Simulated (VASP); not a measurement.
# InP in VASP: notebook, part 2 of 2

VASP 6.6.1. Earlier steps stand in the parts before.

## 3. Single point, r2SCAN (strain along [111] -1.9%)

POSCAR

```
InP
1.0
   -0.0368238859      2.9169637512      2.9169637512
    2.9169637512     -0.0368238859      2.9169637512
    2.9169637512      2.9169637512     -0.0368238859
In P
1 1
Direct
   -0.0011711217     -0.0011711217     -0.0011711217
    0.2511711217      0.2511711217      0.2511711217
```

INCAR.step1

```
SYSTEM = InP
PREC = Accurate
ENCUT = 520
ISMEAR = 0
SIGMA = 0.01
LREAL = .False.
LASPH = .True.
NELM = 100
NBANDS = 16
GGA = PE
ALGO = Normal
EDIFF = 1E-4
LWAVE = .True.
LCHARG = .False.
```

INCAR.step2

```
SYSTEM = InP
PREC = Accurate
ENCUT = 520
EDIFF = 1E-7
ISMEAR = 0
SIGMA = 0.01
LREAL = .False.
LASPH = .True.
NELM = 100
ALGO = Normal
ISIF = 2
LWAVE = .False.
LCHARG = .False.
METAGGA = R2SCAN
LMIXTAU = .True.
NBANDS = 16
ISTART = 1
```

KPOINTS

```
Automatic mesh
0
Gamma
  8 8 8
  0 0 0
```

Potentials or basis: VASP PAW PBE potentials, release 64 (In_d, P).

Started as:

```sh
cat potpaw_PBE.64/In_d/POTCAR potpaw_PBE.64/P/POTCAR > POTCAR
cp INCAR.step1 INCAR
mpirun -np 1 vasp_std > vasp.out
cp INCAR.step2 INCAR
mpirun -np 1 vasp_std > vasp.out
```

OUTCAR:

```text
SYSTEM = InP
   PREC = Accurate
   ENCUT = 520
   EDIFF = 1E-7
   ISMEAR = 0
   LREAL = .False.
   LASPH = .True.
   NELM = 100
   ISIF = 2
   METAGGA = R2SCAN
   ISTART = 1

 ion  position               nearest neighbor table
   1  0.999  0.999  0.999-   2 2.53   2 2.55   2 2.55   2 2.55
   2  0.251  0.251  0.251-   1 2.53   1 2.55   1 2.55   1 2.55

  LATTYP: Found a trigonal (rhomboedric) cell.
 ALAT       =     4.1253740497
 COS(alpha) =     0.4873371209

  Lattice vectors:

 A1 = (  -0.0368238859,   2.9169637512,   2.9169637512)
 A2 = (   2.9169637512,  -0.0368238859,   2.9169637512)
 A3 = (   2.9169637512,   2.9169637512,  -0.0368238859)

Analysis of symmetry for initial positions (statically):
=====================================================================
 Subroutine PRICEL returns:
 Original cell was already a primitive cell.

 Routine SETGRP: Setting up the symmetry group for a
 trigonal (rhombohedral) supercell.

 Subroutine GETGRP returns: Found  6 space group operations
 (whereof  6 operations were pure point group operations)
 out of a pool of 12 trial point group operations.

The static configuration has the point symmetry C_3v.

Analysis of symmetry for dynamics (positions and initial velocities):
=====================================================================
 Subroutine PRICEL returns:
 Original cell was already a primitive cell.

 Routine SETGRP: Setting up the symmetry group for a
 trigonal (rhombohedral) supercell.

 Subroutine GETGRP returns: Found  6 space group operations
 (whereof  6 operations were pure point group operations)
 out of a pool of 12 trial point group operations.

The dynamic configuration has the point symmetry C_3v.

 Subroutine INISYM returns: Found  6 space group operations
 (whereof  6 operations are pure point group operations),
 and found     1 'primitive' translations

----------------------------------------------------------------------------------------

                                     Primitive cell

[... 111 lines left out ...]
  volume/ion in A,a.u.               =      25.29       170.66
  Fermi-wavevector in a.u.,A,eV,Ry     =   1.160137  2.192340 18.312312  1.345917
  Thomas-Fermi vector in A             =   2.296722
   LORBIT       =      0    0 simple, 1 ext, 2 COOP (PROOUT), +10 PAW based schemes
   METAGGA = R2SCAN    functional components
   LHFCALC =     F    Hartree Fock is set to
   AEXX    =    0.0000 exact exchange contribution
   IVDW    =     0    specifies the selected vdW correction
   LEPSILON=     F    determine dielectric tensor
   LRPA    =     F    only Hartree local field effects (RPA)
 non-spin polarized calculation
 Gauss-broadening in eV      SIGMA  =   0.01
  energy-cutoff  :      520.00
  volume of cell :       50.58
 maximum number of plane-waves:      1376
   NGX = 15   NGY = 15   NGZ = 15

 number of electron      18.0000004 magnetization

 Free energy of the ion-electron system (eV)
  ---------------------------------------------------
  ext. energy  EPLUGINS =         0.00000000
  ---------------------------------------------------
  free energy    TOTEN  =       -32.29038583 eV

  energy without entropy =      -32.29038583  energy(sigma->0) =      -32.29038583

 E-fermi :   5.1569     XC(G=0):  -9.8591

 val. band max:        5.0438055026   @ k =   0.0000   0.0000   0.0000
 cond. band min:       6.0895472136   @ k =   0.0000   0.0000   0.0000
 fundamental gap:      1.0457417110
 Fermi energy:         5.1569210502

 k-point     1 :       0.0000    0.0000    0.0000
  band No.  band energies     occupation
      1      -9.6885      2.00000
      2      -9.6870      2.00000
      3      -9.6870      2.00000
      4      -9.5110      2.00000
      5      -9.5110      2.00000
      6      -7.0065      2.00000
[... 433 lines left out ...]
      3      -9.6477      2.00000
      4      -9.5151      2.00000
      5      -9.5010      2.00000
      6      -5.9277      2.00000
[... 8 lines left out ...]
     15      15.3323      0.00000
     16      15.9413      0.00000

 [... further k-points ...]

------------------------ aborting loop because EDIFF is reached ----------------------------------------

  FORCE on cell =-STRESS in cart. coord.  units (eV):
  Direction    XX          YY          ZZ          XY          YZ          ZX
  --------------------------------------------------------------------------------------
  -------------------------------------------------------------------------------------
  Total        0.3765657      0.3765657      0.3765657      0.1777583      0.1777583      0.1777583
  in kB       11.9283870     11.9283870     11.9283870      5.6308092      5.6308092      5.6308092
  external PRESSURE =      11.9283870 kB  Pullay stress =       0.0000000 kB

 VOLUME and BASIS-vectors are now :
 -----------------------------------------------------------------------------
  energy-cutoff  :      520.00
  volume of cell :       50.58
      direct lattice vectors                 reciprocal lattice vectors
    -0.036823886  2.916963751  2.916963751    -0.168198937  0.170349436  0.170349436
     2.916963751 -0.036823886  2.916963751     0.170349436 -0.168198937  0.170349436
     2.916963751  2.916963751 -0.036823886     0.170349436  0.170349436 -0.168198937

 POSITION                                       TOTAL-FORCE (eV/Angst)
 -----------------------------------------------------------------------------------
      5.79031      5.79031      5.79031         0.005477      0.005477      0.005477
      1.45607      1.45607      1.45607        -0.005477     -0.005477     -0.005477
 -----------------------------------------------------------------------------------
    total drift:                               -0.000012     -0.000012     -0.000012

  FREE ENERGIE OF THE ION-ELECTRON SYSTEM (eV)
  ---------------------------------------------------
  free  energy   TOTEN  =       -32.2903858272 eV

  energy  without entropy=      -32.2903858272  energy(sigma->0) =      -32.29038583
```

It took 2.2 min on 1 thread of Intel Xeon Platinum 8488C (Sapphire Rapids), shared host; peak memory 0.22 GiB.

Results:

- Free energy: -32.2904 eV
- Pressure: 1.2 GPa
- Largest force: 0.009 eV/Å
- Band gap on the k mesh: 1.05 eV

Forces on the atoms (eV/Å):
```
In   0.005  0.005  0.005
P   -0.005 -0.005 -0.005
```

Caveat: the cell differs from its parent crystal (strain along [111] -1.9%); the PAW data sets were made with another functional, which shifts forces and pressure a little; spin-orbit coupling is left out, which moves the levels of the heavy elements.

## 4. Single point, PBE (biaxial xy strain -0.6%)

INCAR

```
SYSTEM = InP
PREC = Accurate
ENCUT = 520
EDIFF = 1E-6
ISMEAR = -1
SIGMA = 0.02
LREAL = .FALSE.
LASPH = .TRUE.
NELM = 100
ALGO = Normal
ISIF = 2
LWAVE = .FALSE.
LCHARG = .FALSE.
GGA = PE
NBANDS = 16
```

KPOINTS

```
Automatic mesh
0
G
  8 8 8
  0 0 0
```

POSCAR

```
InP
1.0
    0.0000000000      2.9348833962      2.9537876370
    2.9348833962      0.0000000000      2.9537876370
    2.9348833962      2.9348833962      0.0000000000
In P
1 1
Direct
    0.0000000000      0.0000000000      0.0000000000
    0.2500000000      0.2500000000      0.2500000000
```

Started as:

```sh
cat potpaw_PBE.64/In_d/POTCAR potpaw_PBE.64/P/POTCAR > POTCAR
mpirun -np 1 vasp_std > vasp.out
```

It took 34 s on 1 thread of Intel Xeon Platinum 8488C (Sapphire Rapids), shared host; peak memory 0.2 GiB.

The run converged. Its results:

| Property | Result |
| --- | --- |
| Free energy | -8.3907 eV |
| Pressure | 2.5 GPa |
| Band gap on the k mesh | 0.64 eV |

Stress tensor (GPa, compression positive):
```
2.57 0.00 0.00
0.00 2.57 0.00
0.00 0.00 2.31
```

Levels at points of the mesh, in eV from the valence-band top:
| k point | band 7 | band 8 | band 9 | band 10 | band 11 | band 12 |
| --- | --- | --- | --- | --- | --- | --- |
| (0.00, 0.00, 0.00) | -0.03 | 0.00 | 0.00 | 0.64 | 4.08 | 4.08 |
| (0.50, 0.00, 0.00) | -5.68 | -0.99 | -0.94 | 1.46 | 4.78 | 4.82 |
| (0.50, 0.50, 0.00) | -5.74 | -2.27 | -2.27 | 1.79 | 2.30 | 9.09 |
| (0.50, 0.00, 0.50) | -5.70 | -2.31 | -2.30 | 1.76 | 2.24 | 9.15 |

Caveat: the cell differs from its parent crystal (biaxial xy strain -0.6%); spin-orbit coupling is left out, which moves the levels of the heavy elements.

## 5. Single point, HSE06 (strain +3.7%)

POSCAR

```
InP
1.0
    0.0000000000      3.0627824009      3.0627824009
    3.0627824009      0.0000000000      3.0627824009
    3.0627824009      3.0627824009      0.0000000000
In P
1 1
Direct
    0.0000000000      0.0000000000      0.0000000000
    0.2500000000      0.2500000000      0.2500000000
```

INCAR.step1

```
ALGO     = Normal         # electronic algorithm
EDIFF    = 1E-5           # SCF threshold, eV
ENCUT    = 520            # plane-wave cutoff, eV
GGA      = PE             # functional
ISIF     = 2              # what is computed and relaxed
ISMEAR   = -1             # smearing method
LASPH    = True           # aspherical terms in the spheres
LREAL    = False          # projectors in reciprocal space
LWAVE    = True           # write WAVECAR
NBANDS   = 16             # bands
NELM     = 100            # most SCF steps
PREC     = Accurate       # precision mode
SIGMA    = 0.02           # smearing width, eV
```

INCAR.step2

```
ALGO     = Normal         # electronic algorithm
EDIFF    = 1E-7           # SCF threshold, eV
ENCUT    = 520            # plane-wave cutoff, eV
GGA      = PE             # functional
HFSCREEN = 0.2079         # screening, 1/A
ISIF     = 2              # what is computed and relaxed
ISMEAR   = -1             # smearing method
ISTART   = 1            
LASPH    = True           # aspherical terms in the spheres
LCHARG   = True           # write CHGCAR
LELF     = True           # ELF
LHFCALC  = True           # exact exchange
LREAL    = False          # projectors in reciprocal space
LVHAR    = True         
LWAVE    = False          # write WAVECAR
NBANDS   = 16             # bands
NELM     = 100            # most SCF steps
PREC     = Accurate       # precision mode
PRECFOCK = Normal       
SIGMA    = 0.02           # smearing width, eV
```

KPOINTS

```
k-points
0
Gamma
  6 6 6
```

Potentials or basis: VASP PAW PBE potentials, release 64 (In_d, P).

Started as:

```sh
cat potpaw_PBE.64/In_d/POTCAR potpaw_PBE.64/P/POTCAR > POTCAR
cp INCAR.step1 INCAR
mpirun -np 1 vasp_std > vasp.out
cp INCAR.step2 INCAR
mpirun -np 1 vasp_std > vasp.out
```

OUTCAR:

```text
EDIFF = 1E-7
   ENCUT = 520
   GGA = PE
   HFSCREEN = 0.2079
   ISIF = 2
   ISMEAR = -1
   ISTART = 1
   LASPH = True
   LHFCALC = True
   LREAL = False
   NELM = 100
   PREC = Accurate
   PRECFOCK = Normal

 ion  position               nearest neighbor table
   1  0.000  0.000  0.000-   2 2.65   2 2.65   2 2.65   2 2.65
   2  0.250  0.250  0.250-   1 2.65   1 2.65   1 2.65   1 2.65

  LATTYP: Found a face centered cubic cell.
 ALAT       =     6.1255648018

[... 488 lines left out ...]

------------------------ aborting loop because EDIFF is reached ----------------------------------------

  FORCE on cell =-STRESS in cart. coord.  units (eV):
  Direction    XX          YY          ZZ          XY          YZ          ZX
  --------------------------------------------------------------------------------------
  -------------------------------------------------------------------------------------
  Total       -2.1920878     -2.1920878     -2.1920878      0.0000000      0.0000000     -0.0000000
  in kB      -61.1209515    -61.1209515    -61.1209515      0.0000000      0.0000000     -0.0000000
  external PRESSURE =     -61.1209515 kB  Pullay stress =       0.0000000 kB

 VOLUME and BASIS-vectors are now :
 -----------------------------------------------------------------------------
  energy-cutoff  :      520.00
  volume of cell :       57.46
      direct lattice vectors                 reciprocal lattice vectors
     0.000000000  3.062782401  3.062782401    -0.163250252  0.163250252  0.163250252
     3.062782401  0.000000000  3.062782401     0.163250252 -0.163250252  0.163250252
     3.062782401  3.062782401  0.000000000     0.163250252  0.163250252 -0.163250252

 POSITION                                       TOTAL-FORCE (eV/Angst)
 -----------------------------------------------------------------------------------
      0.00000      0.00000      0.00000         0.000000      0.000000      0.000000
      1.53139      1.53139      1.53139        -0.000000     -0.000000     -0.000000
 -----------------------------------------------------------------------------------
    total drift:                                0.000027      0.000023      0.000018

  FREE ENERGIE OF THE ION-ELECTRON SYSTEM (eV)
  ---------------------------------------------------
  free  energy   TOTEN  =        -9.8579777273 eV

  energy  without entropy=       -9.8579777268  energy(sigma->0) =       -9.85797773
```

Wall time 75 min (1 thread of Intel Xeon Platinum 8488C (Sapphire Rapids), shared host); peak memory 0.31 GiB.

What came out:

* Free energy: -9.8580 eV
* Pressure: -6.1 GPa
* Band gap on the k mesh: 0.68 eV

Levels at points of the mesh, in eV from the valence-band top:
```csv
k point,band 6,band 7,band 8,band 9,band 10,band 11,band 12,band 13
"(0.00, 0.00, 0.00)",-11.87,0.00,0.00,0.00,0.68,4.86,4.86,4.86
"(0.50, 0.00, 0.00)",-10.42,-5.56,-0.87,-0.87,1.87,5.58,5.58,7.69
"(0.50, 0.50, 0.00)",-9.86,-5.68,-2.10,-2.10,2.55,2.92,9.54,9.95
```

Caveat: the cell differs from its parent crystal (strain +3.7%); the cell stands under tension; the PAW data sets were made with another functional, which shifts forces and pressure a little; spin-orbit coupling is left out, which moves the levels of the heavy elements.

## 6. Summary

```tsv
level	cell	k mesh	smearing	grid for exact exchange (PRECFOCK)	share of exact exchange	screening parameter	gap on the mesh (eV)	pressure (GPa)
r2SCAN	a = 4.164, b = 4.164, c = 4.151 Å, angles 60.1, 60.1, 59.8°, 2 atoms, atomic positions A	8 × 8 × 8	gaussian 0.01 eV	-	-	-	1.09	0.8
r2SCAN	a = 4.125 Å, angles 60.8°, 2 atoms, atomic positions B	8 × 8 × 8	gaussian 0.01 eV	-	-	-	1.05	1.2
PBE	a = 4.164, b = 4.164, c = 4.151 Å, angles 60.1, 60.1, 59.8°, 2 atoms, atomic positions A	8 × 8 × 8	fermi-dirac 0.02 eV	-	-	-	0.64	2.5
HSE06	a = 4.331 Å, angles 60.0°, 2 atoms, atomic positions A	6 × 6 × 6	fermi-dirac 0.02 eV	Normal	0.25	0.2079 1/Å	0.68	-6.1
```

Alike in all rows: task single point; potentials or basis VASP PAW PBE potentials, release 64 (In_d, P); no spin polarisation; cutoff (eV) 520.

Caveats: spin-orbit coupling is left out, which moves the levels of the heavy elements; the PAW data sets were made with another functional, which shifts forces and pressure a little (at least some runs); the cell stands under tension (at least some runs).

Absolute energies hang on the potentials; compare differences alone.
